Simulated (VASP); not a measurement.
# Co (Im-3m) in VASP: further runs

Co is run at these levels: RPBE; tasks: single point.

Everything below comes from runs of VASP 6.6.1. Logs are shortened: lines on timing, memory, paths and dates and some standing lists are left out, and cuts for length are marked.

## (1) The cell of the first run

Symmetry: Im-3m, No. 229, cubic system. Conventional cell: a = 2.789 Å, b = 2.789 Å, c = 2.789 Å, α = 90.00°, β = 90.00°, γ = 90.00°. Co (site symmetry m-3m) has 14 Co at 2.42 to 2.79 Å within 3.2 Å.

## (2) Single point, RPBE

Contents of INCAR:

```
SYSTEM = Co
  ALGO = Normal
  EDIFF = 1E-6
  ENCUT = 520
  GGA = RP
  ISIF = 2
  ISMEAR = -1
  LASPH = .TRUE.
  LCHARG = .FALSE.
  LREAL = .FALSE.
  LWAVE = .FALSE.
  NBANDS = 10
  NELM = 100
  PREC = Accurate
  SIGMA = 0.1
```

Contents of KPOINTS:

```
k-points
0
G
  16 16 16
  0 0 0
```

Contents of POSCAR:

```
Co
1.0
   -1.3943785207      1.3943785207      1.3943785207
    1.3943785207     -1.3943785207      1.3943785207
    1.3943785207      1.3943785207     -1.3943785207
Co
1
Direct
    0.0000000000      0.0000000000      0.0000000000
```

Potentials or basis: VASP PAW PBE potentials, release 64 (Co).

The run is started by

```console
> cat potpaw_PBE.64/Co/POTCAR > POTCAR
> mpirun -np 1 vasp_std > vasp.out
```

OUTCAR:

```text
SYSTEM = Co
   EDIFF = 1E-6
   ENCUT = 520
   GGA = RP
   ISIF = 2
   ISMEAR = -1
   LASPH = .TRUE.
   LREAL = .FALSE.
   NELM = 100
   PREC = Accurate

 ion  position               nearest neighbor table
   1  0.000  0.000  0.000-

  LATTYP: Found a body centered cubic cell.
 ALAT       =     2.7887570414

  Lattice vectors:

 A1 = (  -1.3943785207,   1.3943785207,   1.3943785207)
 A2 = (   1.3943785207,  -1.3943785207,   1.3943785207)
 A3 = (   1.3943785207,   1.3943785207,  -1.3943785207)

Analysis of symmetry for initial positions (statically):
=====================================================================
 Subroutine PRICEL returns:
 Original cell was already a primitive cell.

 Routine SETGRP: Setting up the symmetry group for a
 body centered cubic supercell.

 Subroutine GETGRP returns: Found 48 space group operations
 (whereof 48 operations were pure point group operations)
 out of a pool of 48 trial point group operations.

The static configuration has the point symmetry O_h .

Analysis of symmetry for dynamics (positions and initial velocities):
=====================================================================
 Subroutine PRICEL returns:
 Original cell was already a primitive cell.

 Routine SETGRP: Setting up the symmetry group for a
 body centered cubic supercell.

 Subroutine GETGRP returns: Found 48 space group operations
 (whereof 48 operations were pure point group operations)
 out of a pool of 48 trial point group operations.

The dynamic configuration has the point symmetry O_h .

 Subroutine INISYM returns: Found 48 space group operations
 (whereof 48 operations are pure point group operations),
 and found     1 'primitive' translations

----------------------------------------------------------------------------------------

                                     Primitive cell

  volume of cell :      10.8443

  direct lattice vectors                    reciprocal lattice vectors
    -1.394378521  1.394378521  1.394378521     0.000000000  0.358582689  0.358582689
     1.394378521 -1.394378521  1.394378521     0.358582689  0.000000000  0.358582689
     1.394378521  1.394378521 -1.394378521     0.358582689  0.358582689  0.000000000

  length of vectors
     2.415134443  2.415134443  2.415134443     0.507112503  0.507112503  0.507112503

  position of ions in fractional coordinates (direct lattice)
     0.000000000  0.000000000  0.000000000

  ion indices of the primitive-cell ions
   primitive index   ion index
                 1           1

----------------------------------------------------------------------------------------

 KPOINTS: k-points

Automatic generation of k-mesh.
 Grid dimensions read from file:
 generate k-points for:   16   16   16

 Generating k-lattice:

  Cartesian coordinates                     Fractional coordinates (reciprocal lattice)
     0.000000000  0.022411418  0.022411418     0.062500000  0.000000000  0.000000000
     0.022411418  0.000000000  0.022411418     0.000000000  0.062500000  0.000000000
     0.022411418  0.022411418  0.000000000     0.000000000  0.000000000  0.062500000

  Length of vectors
     0.031694531  0.031694531  0.031694531

  Shift w.r.t. Gamma in fractional coordinates (k-lattice)
     0.000000000  0.000000000  0.000000000

 Subroutine IBZKPT returns following result:
 ===========================================

 Found    145 irreducible k-points:

 Following reciprocal coordinates:
            Coordinates               Weight
  0.000000  0.000000  0.000000      1.000000
  0.062500  0.000000  0.000000     12.000000
  0.125000  0.000000  0.000000     12.000000
  0.187500  0.000000  0.000000     12.000000
  0.250000  0.000000  0.000000     12.000000
  0.312500  0.000000  0.000000     12.000000
[... 16 lines left out ...]
  0.187500  0.187500  0.000000     24.000000
  0.250000  0.187500  0.000000     48.000000
 [... further k-points ...]
   k-points           NKPTS =    145   k-points in BZ     NKDIM =    145   number of bands    NBANDS=     10
   number of dos      NEDOS =    301   number of ions     NIONS =      1
   total plane-waves  NPLWV =   5832
   dimension x,y,z NGX =    18 NGY =   18 NGZ =   18
   dimension x,y,z NGXF=    36 NGYF=   36 NGZF=   36
   ions per type =               1
   NGX,Y,Z   is equivalent  to a cutoff of  12.39, 12.39, 12.39 a.u.
   NGXF,Y,Z  is equivalent  to a cutoff of  24.78, 24.78, 24.78 a.u.
 SYSTEM =  Co
   PREC   = accura    normal or accurate (medium, high low for compatibility)
   ISTART =      0    job   : 0-new  1-cont  2-samecut
   ICHARG =      2    charge: 1-file 2-atom 10-const
   ISPIN  =      1    spin polarized calculation?
   LNONCOLLINEAR =      F non collinear calculations
   LSORBIT =      F    spin-orbit coupling
   LASPH  =      T    aspherical Exc in radial PAW
   ENCUT  =  520.0 eV  38.22 Ry    6.18 a.u.   4.49  4.49  4.49*2*pi/ulx,y,z
   NELM   =    100;   NELMIN=  2; NELMDL= -5     # of ELM steps
[... 60 lines left out ...]
      4       8.4647      2.00000
      5       9.9429      1.87379
      6       9.9429      1.87379
      7      35.9917      0.00000
      8      35.9917      0.00000
      9      35.9917      0.00000
     10      41.4222      0.00000

 k-point     2 :       0.0625    0.0000    0.0000
  band No.  band energies     occupation
      1       1.6529      2.00000
      2       8.4207      2.00000
      3       8.4601      2.00000
      4       8.5488      2.00000
      5       9.8979      1.91762
      6       9.9463      1.86967
      7      34.9059      0.00000
      8      35.7534      0.00000
      9      35.8708      0.00000
     10      40.6346      0.00000

 k-point     3 :       0.1250    0.0000    0.0000
  band No.  band energies     occupation
      1       2.1366      2.00000
      2       8.2970      2.00000
      3       8.4324      2.00000
      4       8.7931      2.00000
      5       9.7960      1.96946
      6       9.9577      1.85507
      7      32.4506      0.00000
      8      34.8871      0.00000
      9      35.5784      0.00000
     10      39.1016      0.00000

 k-point     4 :       0.1875    0.0000    0.0000
  band No.  band energies     occupation
      1       2.9018      2.00000
      2       8.1154      2.00000
      3       8.3604      2.00000
      4       9.1738      1.99994
      5       9.7156      1.98621
      6       9.9792      1.82334
      7      29.4864      0.00000
      8      33.5352      0.00000
      9      35.2379      0.00000
     10      36.9464      0.00000

 k-point     5 :       0.2500    0.0000    0.0000
  band No.  band energies     occupation
      1       3.8617      2.00000
      2       7.9065      2.00000
      3       8.2910      2.00000
      4       9.6490      1.99289
      5       9.7133      1.98653
      6      10.0117      1.76363
      7      26.4152      0.00000
      8      32.1203      0.00000
      9      34.9290      0.00000
     10      35.0021      0.00000

 k-point     6 :       0.3125    0.0000    0.0000
  band No.  band energies     occupation
      1       4.8200      2.00000
      2       7.7032      2.00000
      3       8.4225      2.00000
      4       9.7776      1.97453
      5      10.0520      1.66571
      6      10.1577      1.26813
      7      23.4474      0.00000
      8      30.8842      0.00000
      9      33.3409      0.00000
     10      34.6842      0.00000
[... 183 lines left out ...]
 k-point    21 :       0.3750    0.1250   -0.0000
  band No.  band energies     occupation
      1       6.0276      2.00000
      2       7.4612      2.00000
      3       8.8471      2.00000
      4       9.8596      1.94305
      5      10.3409      0.43424
      6      12.2825      0.00000
      7      18.7999      0.00000
      8      26.3818      0.00000
      9      30.3010      0.00000
     10      36.1186      0.00000

 k-point    22 :       0.4375    0.1250    0.0000
  band No.  band energies     occupation
      1       6.0615      2.00000
      2       7.4291      2.00000
      3       9.0426      1.99998
      4       9.8749      1.93399
      5      10.4201      0.22310
      6      12.8039      0.00000
      7      17.7996      0.00000
      8      26.2020      0.00000
      9      30.0788      0.00000
     10      36.0898      0.00000

 k-point    23 :       0.1875    0.1875    0.0000
  band No.  band energies     occupation
      1       5.1755      2.00000
      2       7.7508      2.00000
      3       7.8999      2.00000
      4       9.6238      1.99447
      5      10.1441      1.32973
      6      10.7248      0.01186
      7      25.2077      0.00000
      8      26.1121      0.00000
      9      32.0517      0.00000
     10      36.8011      0.00000

 k-point    24 :       0.2500    0.1875    0.0000
  band No.  band energies     occupation
      1       5.9499      2.00000
      2       7.5734      2.00000
      3       7.9465      2.00000
      4       9.7038      1.98773
      5      10.2038      1.04410
      6      11.5845      0.00000
      7      22.6753      0.00000
      8      24.8237      0.00000
      9      31.0624      0.00000
     10      36.9672      0.00000

 [... further k-points ...]

------------------------ aborting loop because EDIFF is reached ----------------------------------------

  FORCE on cell =-STRESS in cart. coord.  units (eV):
  Direction    XX          YY          ZZ          XY          YZ          ZX
  --------------------------------------------------------------------------------------
  -------------------------------------------------------------------------------------
  Total       -0.0364135     -0.0364135     -0.0364135      0.0000000     -0.0000000      0.0000000
  in kB       -5.3798601     -5.3798601     -5.3798601      0.0000000     -0.0000000      0.0000000
  external PRESSURE =      -5.3798601 kB  Pullay stress =       0.0000000 kB

 VOLUME and BASIS-vectors are now :
 -----------------------------------------------------------------------------
  energy-cutoff  :      520.00
  volume of cell :       10.84
      direct lattice vectors                 reciprocal lattice vectors
    -1.394378521  1.394378521  1.394378521     0.000000000  0.358582689  0.358582689
     1.394378521 -1.394378521  1.394378521     0.358582689  0.000000000  0.358582689
     1.394378521  1.394378521 -1.394378521     0.358582689  0.358582689  0.000000000

 POSITION                                       TOTAL-FORCE (eV/Angst)
 -----------------------------------------------------------------------------------
      0.00000      0.00000      0.00000        -0.000000     -0.000000      0.000000
 -----------------------------------------------------------------------------------
    total drift:                                0.000000      0.000000      0.000000

  FREE ENERGIE OF THE ION-ELECTRON SYSTEM (eV)
  ---------------------------------------------------
  free  energy   TOTEN  =        -6.1101591829 eV

  energy  without entropy=       -5.9940024401  energy(sigma->0) =       -6.05208081
```

Wall time 15 s (1 thread of Intel Xeon Platinum 8259CL at 2.50GHz (Skylake/Cascade Lake), shared host); peak memory 0.13 GiB.

What came out:

```yaml
Free_energy: -6.1102 eV
Pressure: -0.5 GPa
```

Caveat: the PAW data sets were made with another functional, which shifts forces and pressure a little; the run has no spin polarisation. Spin polarisation is off, so any magnetic state and its effect on volume and gap are missing.

## (3) Single point, RPBE (volume scaled by 0.88)

Contents of INCAR:

```
ALGO     = Normal         # electronic algorithm
EDIFF    = 1E-6           # SCF threshold, eV
ENCUT    = 520            # plane-wave cutoff, eV
GGA      = RP             # functional
ISIF     = 2              # what is computed and relaxed
ISMEAR   = -1             # smearing method
LASPH    = T              # aspherical terms in the spheres
LCHARG   = F              # write CHGCAR
LREAL    = F              # projectors in reciprocal space
LWAVE    = F              # write WAVECAR
NBANDS   = 10             # bands
NELM     = 100            # most SCF steps
PREC     = Accurate       # precision mode
SIGMA    = 0.1            # smearing width, eV
```

Contents of KPOINTS:

```
k-points
0
Gamma
  18 18 18
```

Contents of POSCAR:

```
Co
1.0
   -1.3362105865      1.3362105865      1.3362105865
    1.3362105865     -1.3362105865      1.3362105865
    1.3362105865      1.3362105865     -1.3362105865
Co
1
Direct
    0.0000000000      0.0000000000      0.0000000000
```

Potentials or basis: VASP PAW PBE potentials, release 64 (Co).

The run is started by

```console
> cat potpaw_PBE.64/Co/POTCAR > POTCAR
> mpirun -np 1 vasp_std > vasp.out
```

Wall time 18 s (1 thread of Intel Xeon Platinum 8259CL at 2.50GHz (Skylake/Cascade Lake), shared host); peak memory 0.13 GiB.

Results (log left out):

```yaml
Free_energy: -5.9823 eV
Pressure: 36.2 GPa
```

Levels at points of the mesh, in eV from the Fermi level:
```csv
k point,band 1,band 2,band 3,band 4,band 5,band 6,band 7,band 8,band 9,band 10
"(0.00, 0.00, 0.00)",-9.58,-2.10,-2.10,-2.10,-0.33,-0.33,27.03,27.03,27.03,33.47
"(0.50, 0.00, 0.00)",-5.27,-3.41,-0.36,-0.09,0.35,1.04,8.68,20.03,22.80,26.22
"(0.50, 0.50, 0.50)",-4.99,-4.99,0.73,0.73,0.73,11.05,11.05,11.05,17.55,17.55
```

Caveat: the PAW data sets were made with another functional, which shifts forces and pressure a little; the run has no spin polarisation. Spin polarisation is off, so any magnetic state and its effect on volume and gap are missing.

## (4) Single point, RPBE (volume scaled by 0.92)

Contents of INCAR:

```
SYSTEM = Co
PREC     = Accurate       ! precision mode
ENCUT    = 520            ! plane-wave cutoff, eV
EDIFF    = 1E-6           ! SCF threshold, eV
ISMEAR   = -1             ! smearing method
SIGMA    = 0.1            ! smearing width, eV
LREAL    = .FALSE.        ! projectors in reciprocal space
LASPH    = .TRUE.         ! aspherical terms in the spheres
NELM     = 60             ! most SCF steps
ALGO     = Normal         ! electronic algorithm
ISIF     = 2              ! what is computed and relaxed
LWAVE    = .FALSE.        ! write WAVECAR
LCHARG   = .FALSE.        ! write CHGCAR
GGA      = RP             ! functional
NBANDS   = 10             ! bands
```

Contents of KPOINTS:

```
Automatic mesh
0
G
  18 18 18
  0 0 0
```

Contents of POSCAR:

```
Co
1.0
   -1.3561569688      1.3561569688      1.3561569688
    1.3561569688     -1.3561569688      1.3561569688
    1.3561569688      1.3561569688     -1.3561569688
Co
1
Direct
    0.0000000000      0.0000000000      0.0000000000
```

The run is started by

```console
> cat potpaw_PBE.64/Co/POTCAR > POTCAR
> mpirun -np 1 vasp_std > vasp.out
```

Run time: 17 s. Hardware: 1 thread of Intel Xeon Platinum 8259CL at 2.50GHz (Skylake/Cascade Lake), shared host; peak memory 0.13 GiB.

The run converged. Its results:

```
Free energy : -6.0588 eV
Pressure    : 21.0 GPa
```

Levels at points of the mesh, in eV from the Fermi level:
| k point | band 2 | band 3 | band 4 | band 5 | band 6 | band 7 | band 8 | band 9 |
| --- | --- | --- | --- | --- | --- | --- | --- | --- |
| (0.00, 0.00, 0.00) | -1.97 | -1.97 | -1.97 | -0.31 | -0.31 | 26.60 | 26.60 | 26.60 |
| (0.50, 0.00, 0.00) | -3.20 | -0.34 | -0.08 | 0.37 | 0.97 | 8.26 | 19.65 | 22.05 |
| (0.50, 0.50, 0.50) | -4.67 | 0.68 | 0.68 | 0.68 | 10.72 | 10.72 | 10.72 | 17.03 |

Caveat: the PAW data sets were made with another functional, which shifts forces and pressure a little; the run has no spin polarisation. Spin polarisation is off, so any magnetic state and its effect on volume and gap are missing.

## (5) Single point, RPBE (volume scaled by 0.96)

Contents of INCAR:

```
  PREC = Accurate
  ENCUT = 520
  EDIFF = 1E-6
  ISMEAR = -1
  SIGMA = 0.1
  LREAL = F
  LASPH = T
  NELM = 100
  ALGO = Normal
  ISIF = 2
  LWAVE = F
  LCHARG = F
  GGA = RP
  NBANDS = 10
```

Contents of KPOINTS:

```
regular mesh
0
Gamma
  18 18 18
```

Contents of POSCAR:

```
Co
1.0
   -1.3755332576      1.3755332576      1.3755332576
    1.3755332576     -1.3755332576      1.3755332576
    1.3755332576      1.3755332576     -1.3755332576
Co
1
Direct
    0.0000000000      0.0000000000      0.0000000000
```

The run is started by

```console
> cat potpaw_PBE.64/Co/POTCAR > POTCAR
> mpirun -np 1 vasp_std > vasp.out
```

Run time: 22 s. Hardware: 1 thread of Intel Xeon Platinum 8259CL at 2.50GHz (Skylake/Cascade Lake), shared host; peak memory 0.13 GiB.

The run converged. Its results:

```
Free energy : -6.0988 eV
Pressure    : 9.0 GPa
```

Levels at points of the mesh, in eV from the Fermi level:
```tsv
k point	band 2	band 3	band 4	band 5	band 6	band 7	band 8	band 9
(0.00, 0.00, 0.00)	-1.86	-1.86	-1.86	-0.29	-0.29	26.18	26.18	26.18
(0.50, 0.00, 0.00)	-3.00	-0.32	-0.08	0.40	0.91	7.87	19.29	21.36
(0.50, 0.50, 0.50)	-4.38	0.63	0.63	0.63	10.42	10.42	10.42	16.56
```

Caveat: the PAW data sets were made with another functional, which shifts forces and pressure a little; the run has no spin polarisation.

## (6) Single point, RPBE

Contents of INCAR:

```
SYSTEM = Co
PREC = Accurate
ENCUT = 520
EDIFF = 1E-6
ISMEAR = -1
SIGMA = 0.1
LREAL = .False.
LASPH = .True.
NELM = 60
ALGO = Normal
ISIF = 2
LWAVE = .False.
LCHARG = .False.
GGA = RP
NBANDS = 10
```

Contents of KPOINTS:

```
regular mesh
0
Gamma
  18 18 18
  0 0 0
```

Contents of POSCAR:

```
Co
1.0
   -1.3943785207      1.3943785207      1.3943785207
    1.3943785207     -1.3943785207      1.3943785207
    1.3943785207      1.3943785207     -1.3943785207
Co
1
Direct
    0.0000000000      0.0000000000      0.0000000000
```

Potentials or basis: VASP PAW PBE potentials, release 64 (Co).

The run is started by

```console
> cat potpaw_PBE.64/Co/POTCAR > POTCAR
> mpirun -np 1 vasp_std > vasp.out
```

Wall time 16 s (1 thread of Intel Xeon Platinum 8259CL at 2.50GHz (Skylake/Cascade Lake), shared host); peak memory 0.13 GiB.

Results (log left out):

```yaml
Free_energy: -6.1097 eV
Pressure: -0.5 GPa
```

Levels at points of the mesh, in eV from the Fermi level:
```tsv
k point	band 1	band 2	band 3	band 4	band 5	band 6	band 7	band 8	band 9	band 10
(0.00, 0.00, 0.00)	-8.73	-1.75	-1.75	-1.75	-0.27	-0.27	25.78	25.78	25.78	31.21
(0.50, 0.00, 0.00)	-4.47	-2.83	-0.31	-0.08	0.43	0.85	7.52	18.93	20.72	24.16
(0.50, 0.50, 0.50)	-4.12	-4.12	0.59	0.59	0.59	10.14	10.14	10.14	16.12	16.12
```

Caveat: the PAW data sets were made with another functional, which shifts forces and pressure a little; the run has no spin polarisation. Spin polarisation is off, so any magnetic state and its effect on volume and gap are missing.

## (7) Overview

| cell | k mesh | gap on the mesh (eV) | pressure (GPa) |
| --- | --- | --- | --- |
| a = 2.415 Å, angles 109.5°, 1 atom | 16 × 16 × 16 | none | -0.5 |
| a = 2.314 Å, angles 109.5°, 1 atom | 18 × 18 × 18 | none | 36.2 |
| a = 2.349 Å, angles 109.5°, 1 atom | 18 × 18 × 18 | none | 21.0 |
| a = 2.382 Å, angles 109.5°, 1 atom | 18 × 18 × 18 | none | 9.0 |
| a = 2.415 Å, angles 109.5°, 1 atom | 18 × 18 × 18 | none | -0.5 |

Alike in all rows: task single point; level RPBE; potentials or basis VASP PAW PBE potentials, release 64 (Co); no spin polarisation; cutoff (eV) 520; smearing fermi-dirac 0.1 eV.

Caveats: the PAW data sets were made with another functional, which shifts forces and pressure a little; the run has no spin polarisation.

Total energies depend on the potentials used, so only differences within one code and one set of settings carry meaning.
